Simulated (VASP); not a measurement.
# Pd (Fm-3m) in VASP: notebook

Pd is run at these levels: LDA; tasks: single point.

All numbers are computed with VASP 6.6.1; they aren't measurements. Logs are shortened: lines on timing, memory, paths and dates and some standing lists are left out, and cuts for length are marked.

### Step 1. The cell of the first run

It takes space group Fm-3m (No. 225, cubic). The conventional cell has a = 3.845 Å, b = 3.845 Å, c = 3.845 Å, α = 90.00°, β = 90.00°, γ = 90.00°. Within 3.6 Å of Pd (site symmetry m-3m) lie 12 Pd at 2.72 Å.

### Step 2. Single point, LDA

The input, INCAR:

```
SYSTEM = Pd
  PREC = Accurate
  ENCUT = 500
  EDIFF = 1E-6
  ISMEAR = 0
  SIGMA = 0.1
  LREAL = .False.
  LASPH = .True.
  NELM = 120
  ALGO = Normal
  ISIF = 2
  LWAVE = .False.
  LCHARG = .False.
  NBANDS = 11
  GGA_COMPAT = .False.
```

The input, KPOINTS:

```
regular mesh
0
Gamma
  8 8 8
  0 0 0
```

The input, POSCAR:

```
Pd
1.0
    0.0000000000      1.9225837208      1.9225837208
    1.9225837208      0.0000000000      1.9225837208
    1.9225837208      1.9225837208      0.0000000000
Pd
1
Direct
    0.0000000000      0.0000000000      0.0000000000
```

Potentials or basis: VASP PAW LDA potentials, release 64 (Pd).

The run is started by

```sh
$ cat potpaw_LDA.64/Pd/POTCAR > POTCAR
$ mpirun -np 1 vasp_std > vasp.out
```

OUTCAR:

```text
SYSTEM = Pd
   PREC = Accurate
   ENCUT = 500
   EDIFF = 1E-6
   ISMEAR = 0
   LREAL = .False.
   LASPH = .True.
   NELM = 120
   ISIF = 2

 ion  position               nearest neighbor table
   1  0.000  0.000  0.000-

  LATTYP: Found a face centered cubic cell.
 ALAT       =     3.8451674416

  Lattice vectors:

 A1 = (   0.0000000000,   1.9225837208,   1.9225837208)
 A2 = (   1.9225837208,   0.0000000000,   1.9225837208)
 A3 = (   1.9225837208,   1.9225837208,   0.0000000000)

Analysis of symmetry for initial positions (statically):
=====================================================================
 Subroutine PRICEL returns:
 Original cell was already a primitive cell.

 Routine SETGRP: Setting up the symmetry group for a
 face centered cubic supercell.

 Subroutine GETGRP returns: Found 48 space group operations
 (whereof 48 operations were pure point group operations)
 out of a pool of 48 trial point group operations.

The static configuration has the point symmetry O_h .

Analysis of symmetry for dynamics (positions and initial velocities):
=====================================================================
 Subroutine PRICEL returns:
 Original cell was already a primitive cell.

 Routine SETGRP: Setting up the symmetry group for a
 face centered cubic supercell.

 Subroutine GETGRP returns: Found 48 space group operations
 (whereof 48 operations were pure point group operations)
 out of a pool of 48 trial point group operations.

The dynamic configuration has the point symmetry O_h .

 Subroutine INISYM returns: Found 48 space group operations
 (whereof 48 operations are pure point group operations),
 and found     1 'primitive' translations

----------------------------------------------------------------------------------------

                                     Primitive cell

  volume of cell :      14.2130

  direct lattice vectors                    reciprocal lattice vectors
     0.000000000  1.922583721  1.922583721    -0.260066698  0.260066698  0.260066698
     1.922583721  0.000000000  1.922583721     0.260066698 -0.260066698  0.260066698
     1.922583721  1.922583721  0.000000000     0.260066698  0.260066698 -0.260066698

  length of vectors
     2.718943973  2.718943973  2.718943973     0.450448734  0.450448734  0.450448734

  position of ions in fractional coordinates (direct lattice)
     0.000000000  0.000000000  0.000000000

  ion indices of the primitive-cell ions
   primitive index   ion index
                 1           1

----------------------------------------------------------------------------------------

 KPOINTS: regular mesh

Automatic generation of k-mesh.
 Grid dimensions read from file:
 generate k-points for:    8    8    8

 Generating k-lattice:

  Cartesian coordinates                     Fractional coordinates (reciprocal lattice)
    -0.032508337  0.032508337  0.032508337     0.125000000  0.000000000  0.000000000
     0.032508337 -0.032508337  0.032508337     0.000000000  0.125000000  0.000000000
     0.032508337  0.032508337 -0.032508337     0.000000000  0.000000000  0.125000000

  Length of vectors
     0.056306092  0.056306092  0.056306092

  Shift w.r.t. Gamma in fractional coordinates (k-lattice)
     0.000000000  0.000000000  0.000000000

 Subroutine IBZKPT returns following result:
 ===========================================

 Found     29 irreducible k-points:

 Following reciprocal coordinates:
            Coordinates               Weight
  0.000000  0.000000  0.000000      1.000000
  0.125000  0.000000  0.000000      8.000000
  0.250000  0.000000  0.000000      8.000000
  0.375000  0.000000  0.000000      8.000000
  0.500000  0.000000  0.000000      4.000000
  0.125000  0.125000  0.000000      6.000000
[... 16 lines left out ...]
  0.500000  0.250000  0.125000     48.000000
 -0.375000  0.250000  0.125000     24.000000
 [... further k-points ...]
   k-points           NKPTS =     29   k-points in BZ     NKDIM =     29   number of bands    NBANDS=     11
   number of dos      NEDOS =    301   number of ions     NIONS =      1
   total plane-waves  NPLWV =   8000
   dimension x,y,z NGX =    20 NGY =   20 NGZ =   20
   dimension x,y,z NGXF=    40 NGYF=   40 NGZF=   40
   ions per type =               1
   NGX,Y,Z   is equivalent  to a cutoff of  12.23, 12.23, 12.23 a.u.
   NGXF,Y,Z  is equivalent  to a cutoff of  24.46, 24.46, 24.46 a.u.
 SYSTEM =  Pd
   PREC   = accura    normal or accurate (medium, high low for compatibility)
   ISTART =      0    job   : 0-new  1-cont  2-samecut
   ICHARG =      2    charge: 1-file 2-atom 10-const
   ISPIN  =      1    spin polarized calculation?
   LNONCOLLINEAR =      F non collinear calculations
   LSORBIT =      F    spin-orbit coupling
   LASPH  =      T    aspherical Exc in radial PAW
   ENCUT  =  500.0 eV  36.75 Ry    6.06 a.u.   4.96  4.96  4.96*2*pi/ulx,y,z
   NELM   =    120;   NELMIN=  2; NELMDL= -5     # of ELM steps
   EDIFF  = 0.1E-05   stopping-criterion for ELM
   LREAL  =      F    real-space projection
   EDIFFG = 0.1E-04   stopping-criterion for IOM
   NSW    =      0    number of steps for IOM
   IBRION =     -1    ionic relax: 0-MD 1-quasi-New 2-CG
   NFREE  =      0    steps in history (QN), initial steepest desc. (CG)
   ISIF   =      2    stress and relaxation
   ISYM   =      2    0-nonsym 1-usesym 2-fastsym
   POTIM  = 0.5000    time-step for ionic-motion
   TEBEG  =    0.0;   TEEND  =   0.0 temperature during run
   PSTRESS=    0.0 pullay stress
   NELECT =      10.0000    total number of electrons
   NUPDOWN=      -1.0000    fix difference up-down
   EMIN   =  10.00;   EMAX   =-10.00  energy-range for DOS
   EFERMI =   0.00;   METHOD = LEGACY
   ISMEAR =     0;   SIGMA  =   0.10  broadening in eV -4-tet -1-fermi 0-gaus
   EFERMI_NEDOS =   21; number of points for ismear=-14 and -15
   IALGO  =     38    algorithm
   IMIX   =      4    mixing-type and parameters
     AMIX     =   0.40;   BMIX     =  1.00
     AMIX_MAG =   1.60;   BMIX_MAG =  1.00
  volume/ion in A,a.u.               =      14.21        95.91
  Fermi-wavevector in a.u.,A,eV,Ry     =   1.456061  2.751556 28.845898  2.120114
  Thomas-Fermi vector in A             =   2.573023
   LORBIT       =      0    0 simple, 1 ext, 2 COOP (PROOUT), +10 PAW based schemes
   GGA     = CA    functional components
   LHFCALC =     F    Hartree Fock is set to
   AEXX    =    0.0000 exact exchange contribution
   IVDW    =     0    specifies the selected vdW correction
   LEPSILON=     F    determine dielectric tensor
   LRPA    =     F    only Hartree local field effects (RPA)
 non-spin polarized calculation
 Gauss-broadening in eV      SIGMA  =   0.10
  energy-cutoff  :      500.00
  volume of cell :       14.21
 maximum number of plane-waves:       371
   NGX =  9   NGY =  9   NGZ =  9

 number of electron      10.0000005 magnetization

 Free energy of the ion-electron system (eV)
  ---------------------------------------------------
  ext. energy  EPLUGINS =         0.00000000
  ---------------------------------------------------
  free energy    TOTEN  =        -6.47252581 eV

  energy without entropy =       -6.46003739  energy(sigma->0) =       -6.46628160

 E-fermi :  10.3543     XC(G=0): -13.7398

 val. band max:       10.3087692475   @ k =  -0.3750   0.3750   0.1250
 cond. band min:      10.3652279495   @ k =   0.5000   0.2500   0.0000
 fundamental gap:      0.0564587020
 Fermi energy:        10.3542723333

 k-point     1 :       0.0000    0.0000    0.0000
  band No.  band energies     occupation
      1       2.7107      2.00000
      2       7.2317      2.00000
      3       7.2317      2.00000
      4       7.2317      2.00000
      5       8.9755      2.00000
      6       8.9755      2.00000
      7      27.3796      0.00000
      8      32.3072      0.00000
      9      32.3072      0.00000
     10      32.3072      0.00000
     11      35.9844      0.00000

 k-point     2 :       0.1250    0.0000    0.0000
  band No.  band energies     occupation
      1       3.2767      2.00000
      2       7.0477      2.00000
      3       7.4158      2.00000
      4       7.4158      2.00000
      5       8.9014      2.00000
      6       8.9014      2.00000
      7      27.9130      0.00000
      8      29.6266      0.00000
      9      32.9974      0.00000
     10      32.9974      0.00000
     11      36.0221      0.00000

 k-point     3 :       0.2500    0.0000    0.0000
  band No.  band energies     occupation
      1       4.4473      2.00000
      2       7.1752      2.00000
      3       7.5457      2.00000
      4       7.5457      2.00000
      5       9.1297      2.00000
      6       9.1297      2.00000
      7      25.0253      0.00000
      8      28.5305      0.00000
      9      34.2625      0.00000
     10      34.2625      0.00000
     11      35.9287      0.00000

 k-point     4 :       0.3750    0.0000    0.0000
  band No.  band energies     occupation
      1       4.7000      2.00000
      2       7.3144      2.00000
      3       7.3144      2.00000
      4       9.1986      2.00000
      5       9.8709      2.00000
      6       9.8709      2.00000
      7      20.4925      0.00000
      8      27.3433      0.00000
      9      32.6350      0.00000
     10      32.6350      0.00000
     11      36.0002      0.00000

 k-point     5 :       0.5000    0.0000    0.0000
  band No.  band energies     occupation
      1       4.6081      2.00000
      2       7.1825      2.00000
      3       7.1825      2.00000
      4      10.2685      1.77468
      5      10.2685      1.77467
      6      11.0994      0.00000
      7      17.8206      0.00000
      8      26.7566      0.00000
      9      31.5252      0.00000
     10      31.5252      0.00000
     11      36.0094      0.00000
[... 211 lines left out ...]
 k-point    21 :       0.5000    0.5000    0.0000
  band No.  band energies     occupation
      1       4.5033      2.00000
      2       4.8099      2.00000
      3      10.2441      1.88077
      4      10.6065      0.00036
      5      10.6065      0.00036
      6      13.4919      0.00000
      7      21.3682      0.00000
      8      23.5080      0.00000
      9      23.5080      0.00000
     10      32.3125      0.00000
     11      32.5233      0.00000

 k-point    22 :       0.3750    0.2500    0.1250
  band No.  band energies     occupation
      1       5.4878      2.00000
      2       6.1402      2.00000
      3       7.2748      2.00000
      4       8.6047      2.00000
      5       8.8046      2.00000
      6      10.5520      0.00516
      7      25.5404      0.00000
      8      26.4530      0.00000
      9      29.8412      0.00000
     10      32.4347      0.00000
     11      35.8877      0.00000

 k-point    23 :       0.5000    0.2500    0.1250
  band No.  band energies     occupation
      1       5.6606      2.00000
      2       6.5889      2.00000
      3       7.0189      2.00000
      4       8.4083      2.00000
      5       9.7186      2.00000
      6      12.7906      0.00000
      7      21.1739      0.00000
      8      25.6461      0.00000
      9      27.8233      0.00000
     10      32.6025      0.00000
     11      36.1580      0.00000

 k-point    24 :      -0.3750    0.2500    0.1250
  band No.  band energies     occupation
      1       5.5976      2.00000
      2       6.3818      2.00000
      3       7.6413      2.00000
      4       8.1619      2.00000
      5      10.1185      1.99915
      6      15.1765      0.00000
      7      17.8232      0.00000
      8      26.1507      0.00000
      9      26.4849      0.00000
     10      31.6005      0.00000
     11      36.0315      0.00000

 [... further k-points ...]

------------------------ aborting loop because EDIFF is reached ----------------------------------------

  FORCE on cell =-STRESS in cart. coord.  units (eV):
  Direction    XX          YY          ZZ          XY          YZ          ZX
  --------------------------------------------------------------------------------------
  -------------------------------------------------------------------------------------
  Total        0.0251689      0.0251689      0.0251689      0.0000000      0.0000000      0.0000000
  in kB        2.8371979      2.8371979      2.8371979      0.0000000      0.0000000      0.0000000
  external PRESSURE =       2.8371979 kB  Pullay stress =       0.0000000 kB

 VOLUME and BASIS-vectors are now :
 -----------------------------------------------------------------------------
  energy-cutoff  :      500.00
  volume of cell :       14.21
      direct lattice vectors                 reciprocal lattice vectors
     0.000000000  1.922583721  1.922583721    -0.260066698  0.260066698  0.260066698
     1.922583721  0.000000000  1.922583721     0.260066698 -0.260066698  0.260066698
     1.922583721  1.922583721  0.000000000     0.260066698  0.260066698 -0.260066698

 POSITION                                       TOTAL-FORCE (eV/Angst)
 -----------------------------------------------------------------------------------
      0.00000      0.00000      0.00000         0.000000     -0.000000      0.000000
 -----------------------------------------------------------------------------------
    total drift:                                0.000000      0.000000      0.000000

  FREE ENERGIE OF THE ION-ELECTRON SYSTEM (eV)
  ---------------------------------------------------
  free  energy   TOTEN  =        -6.4725258062 eV

  energy  without entropy=       -6.4600373895  energy(sigma->0) =       -6.46628160
```

Wall time 4.6 s (1 thread of Intel Xeon 8481C, shared host); peak memory 0.12 GiB.

Results:

* Free energy: -6.4725 eV
* Pressure: 0.3 GPa
* Band gap on the k mesh: zero (bands 5 and 6 overlap by 1.71 eV)

### Step 3. Single point, LDA

This run uses another cell than the first one, of 14.16 Å³/atom.

The input, INCAR:

```
PREC = Accurate
ENCUT = 500
EDIFF = 1E-6
ISMEAR = 0
SIGMA = 0.1
LREAL = F
LASPH = T
NELM = 120
ALGO = Normal
ISIF = 2
LWAVE = F
LCHARG = F
NBANDS = 11
GGA_COMPAT = F
```

The input, KPOINTS:

```
regular mesh
0
Gamma
  16 16 16
```

The input, POSCAR:

```
Pd
1.0
    0.0000000000      1.9199738901      1.9199738901
    1.9199738901      0.0000000000      1.9199738901
    1.9199738901      1.9199738901      0.0000000000
Pd
1
Direct
    0.0000000000      0.0000000000      0.0000000000
```

Potentials or basis: VASP PAW LDA potentials, release 64 (Pd).

The run is started by

```sh
$ cat potpaw_LDA.64/Pd/POTCAR > POTCAR
$ mpirun -np 1 vasp_std > vasp.out
```

OUTCAR:

```text
PREC = Accurate
   ENCUT = 500
   EDIFF = 1E-6
   ISMEAR = 0
   LREAL = F
   LASPH = T
   NELM = 120
   ISIF = 2

 ion  position               nearest neighbor table
   1  0.000  0.000  0.000-

  LATTYP: Found a face centered cubic cell.
 ALAT       =     3.8399477802

  Lattice vectors:

 A1 = (   0.0000000000,   1.9199738901,   1.9199738901)
 A2 = (   1.9199738901,   0.0000000000,   1.9199738901)
 A3 = (   1.9199738901,   1.9199738901,   0.0000000000)

Analysis of symmetry for initial positions (statically):
=====================================================================
 Subroutine PRICEL returns:
 Original cell was already a primitive cell.

 Routine SETGRP: Setting up the symmetry group for a
 face centered cubic supercell.

 Subroutine GETGRP returns: Found 48 space group operations
 (whereof 48 operations were pure point group operations)
 out of a pool of 48 trial point group operations.

The static configuration has the point symmetry O_h .

Analysis of symmetry for dynamics (positions and initial velocities):
=====================================================================
 Subroutine PRICEL returns:
 Original cell was already a primitive cell.

 Routine SETGRP: Setting up the symmetry group for a
 face centered cubic supercell.

 Subroutine GETGRP returns: Found 48 space group operations
 (whereof 48 operations were pure point group operations)
 out of a pool of 48 trial point group operations.

The dynamic configuration has the point symmetry O_h .

 Subroutine INISYM returns: Found 48 space group operations
 (whereof 48 operations are pure point group operations),
 and found     1 'primitive' translations

----------------------------------------------------------------------------------------

                                     Primitive cell

  volume of cell :      14.1552

[... 110 lines left out ...]
   LORBIT       =      0    0 simple, 1 ext, 2 COOP (PROOUT), +10 PAW based schemes
   GGA     = CA    functional components
   LHFCALC =     F    Hartree Fock is set to
   AEXX    =    0.0000 exact exchange contribution
   IVDW    =     0    specifies the selected vdW correction
   LEPSILON=     F    determine dielectric tensor
   LRPA    =     F    only Hartree local field effects (RPA)
 non-spin polarized calculation
 Gauss-broadening in eV      SIGMA  =   0.10
  energy-cutoff  :      500.00
  volume of cell :       14.16
 maximum number of plane-waves:       370
   NGX =  9   NGY =  9   NGZ =  9

 number of electron      10.0000005 magnetization

 Free energy of the ion-electron system (eV)
  ---------------------------------------------------
  ext. energy  EPLUGINS =         0.00000000
  ---------------------------------------------------
  free energy    TOTEN  =        -6.49872673 eV

  energy without entropy =       -6.48799470  energy(sigma->0) =       -6.49336071

 E-fermi :  10.3474     XC(G=0): -13.7685

 val. band max:       10.3470054516   @ k =   0.5000   0.3750   0.0625
 cond. band min:      10.3513320044   @ k =  -0.3750   0.3750   0.1250
 fundamental gap:      0.0043265528
 Fermi energy:        10.3473689236

 k-point     1 :       0.0000    0.0000    0.0000
  band No.  band energies     occupation
      1       2.7520      2.00000
      2       7.2592      2.00000
      3       7.2592      2.00000
      4       7.2592      2.00000
      5       9.0190      2.00000
      6       9.0190      2.00000
      7      27.4518      0.00000
      8      32.4084      0.00000
      9      32.4084      0.00000
     10      32.4084      0.00000
     11      35.9684      0.00000
[... 309 lines left out ...]
 k-point    24 :      -0.0625    0.0625    0.0000
  band No.  band energies     occupation
      1       3.1390      2.00000
      2       7.0989      2.00000
      3       7.3850      2.00000
      4       7.4257      2.00000
      5       8.8709      2.00000
      6       9.0440      2.00000
      7      27.8784      0.00000
      8      30.6180      0.00000
      9      32.2523      0.00000
     10      33.1852      0.00000
     11      36.0019      0.00000

 [... further k-points ...]

------------------------ aborting loop because EDIFF is reached ----------------------------------------

  FORCE on cell =-STRESS in cart. coord.  units (eV):
  Direction    XX          YY          ZZ          XY          YZ          ZX
  --------------------------------------------------------------------------------------
  -------------------------------------------------------------------------------------
  Total        0.0333664      0.0333664      0.0333664      0.0000000      0.0000000     -0.0000000
  in kB        3.7766308      3.7766308      3.7766308      0.0000000      0.0000000     -0.0000000
  external PRESSURE =       3.7766308 kB  Pullay stress =       0.0000000 kB

 VOLUME and BASIS-vectors are now :
 -----------------------------------------------------------------------------
  energy-cutoff  :      500.00
  volume of cell :       14.16
      direct lattice vectors                 reciprocal lattice vectors
     0.000000000  1.919973890  1.919973890    -0.260420208  0.260420208  0.260420208
     1.919973890  0.000000000  1.919973890     0.260420208 -0.260420208  0.260420208
     1.919973890  1.919973890  0.000000000     0.260420208  0.260420208 -0.260420208

 POSITION                                       TOTAL-FORCE (eV/Angst)
 -----------------------------------------------------------------------------------
      0.00000      0.00000      0.00000        -0.000000      0.000000     -0.000000
 -----------------------------------------------------------------------------------
    total drift:                                0.000000      0.000000      0.000000

  FREE ENERGIE OF THE ION-ELECTRON SYSTEM (eV)
  ---------------------------------------------------
  free  energy   TOTEN  =        -6.4987267271 eV

  energy  without entropy=       -6.4879947006  energy(sigma->0) =       -6.49336071
```

Wall time 14 s (1 thread of Intel Xeon 8481C, shared host); peak memory 0.13 GiB.

What came out:

* Free energy: -6.4987 eV
* Pressure: 0.4 GPa
* Band gap on the k mesh: zero (bands 5 and 6 overlap by 1.71 eV)

The gap in the log of VASP goes by the Fermi energy; the results here count the filled bands.